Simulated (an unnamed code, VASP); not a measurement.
# One calculation of CuO, two programs

File INCAR:

```
SYSTEM = CuO
ALGO = Normal ; EDIFF = 1E-6
ENCUT = 520 ; GGA = PE
ISIF = 2 ; ISMEAR = -1
LASPH = .TRUE. ; LCHARG = .TRUE.
LDAU = .TRUE. ; LDAUJ = 0 0
LDAUL = 2 -1 ; LDAUPRINT = 1
LDAUTYPE = 2 ; LDAUU = 1 0
LELF = .TRUE. ; LMAXMIX = 4
LREAL = .FALSE. ; LVHAR = .TRUE.
LWAVE = .FALSE. ; NBANDS = 25
NELM = 150 ; PREC = Accurate
SIGMA = 0.05
```

The input KPOINTS:

```
k-points
0
G
  10 10 5
  0 0 0
```

POSCAR

```
CuO
1.0
    2.3446497600     -1.7133998200      0.0000000000
    2.3446497600      1.7133998200      0.0000000000
   -0.8605499100      0.0000000000      5.0594394800
Cu O
2 2
Direct
    0.0032000000      0.4968000000      0.0000000000
    0.4968000000      0.0032000000      0.5000000000
    0.5714000000      0.4056000000      0.2537000000
    0.4056000000      0.5714000000      0.7537000000
```

Contents of input.yaml:

```yaml
crystal:
  lattice:
    - [2.34464976, -1.71339982, 0.0]
    - [2.34464976, 1.71339982, 0.0]
    - [-0.86054991, 0.0, 5.05943948]
  atoms:
    - { symbol: Cu, position: [0.0032, 0.4968, 0.0] }
    - { symbol: Cu, position: [0.4968, 0.0032, 0.5] }
    - { symbol: O, position: [0.5714, 0.4056, 0.2537] }
    - { symbol: O, position: [0.4056, 0.5714, 0.7537] }
hamiltonian:
  xc: pbe
  pseudopotentials: { kind: paw }
  hubbard: { sites: [{ species: Cu, l: d, u_eff: 1.0 }] }
kpoints:
  mp_grid: { grid: [10, 10, 5] }
  band_path:
    path:
      - [[0.0, 0.0, 0.0], [-0.5, -0.5, 0.0], [-0.5249461988, -0.5249461988, 0.3256423996], [-0.5, -0.5, 0.5], [-0.6336779992, -0.3663220008, 0.5]]
      - [[-0.3663220008, 0.3663220008, 0.5], [0.0, 0.0, 0.5], [-0.4750538012, -0.4750538012, 0.6743576004]]
      - [[-0.5, -0.5, 0.0], [-0.612631459, -0.387368541, 0.0]]
      - [[-0.387368541, 0.387368541, 0.0], [0.0, 0.0, 0.0], [-0.5, 0.0, 0.0]]
      - [[-0.5, 0.0, 0.5], [0.0, 0.0, 0.0]]
    npoints: 14
scf:
  occupations: { method: fermi_dirac, width: 0.05 }
  n_extra_bands: 10
output:
  forces: true
  stress: true
  eigenvalues: true
  fatbands: false
```

Alike in both runs: functional PBE; k mesh 10 × 10 × 5; occupations fermi-dirac, width 0.05 eV; no spin polarisation; Hubbard terms Cu d U = 1.0 eV.

|  | VASP | unnamed code |
| --- | --- | --- |
| version | VASP 6.6.1 | unnamed code |
| potentials or method | VASP PAW PBE potentials, release 64 (Cu, O) | unnamed-code PAW |
| plane-wave cutoff (eV) | 520 | 420 |
| valence electrons in the cell | 34 | 50 |
| task | single point | band structure |

```tsv
	VASP	unnamed code	unnamed code less VASP
gap on the k mesh at the Fermi level (eV)	none	none	-
pressure (GPa)	5.7	6.1	+0.38
traceless stress, the component that is largest in VASP (GPa)	-1.70	-1.83	-0.128
rms of the force components (eV/Å)	0.436	0.439	+0.0029
```

The programs project onto different local orbitals, so the same U acts differently, and such runs can settle in different states. Atom by atom the forces differ by 0.012 eV/Å (rms over components). A gap of «none» marks a metal or a gap that the smearing closes. VASP's potentials hold 34 valence electrons a cell and the unnamed code's 50, so a difference there can come from the potentials and not from the codes.

How long it took:

|  | VASP | unnamed code |
| --- | --- | --- |
| wall time | not given | 20 s |
| run on | 1 core | 2 threads |
| processor | Intel Xeon 6975P-C (Granite Rapids) | Arm Neoverse V1 |
| launch command | `mpirun -np 1 vasp_std > vasp.out` | `dft run input.yaml --threads 2 --pin off --max-ram 5632MiB --backend cpu --events-out ev --progress --plain --runs-dir out` |

Each time is that of a single run on a host shared with other jobs, which can slow it. A time includes anything else that the run computed. The unnamed code was a development build.
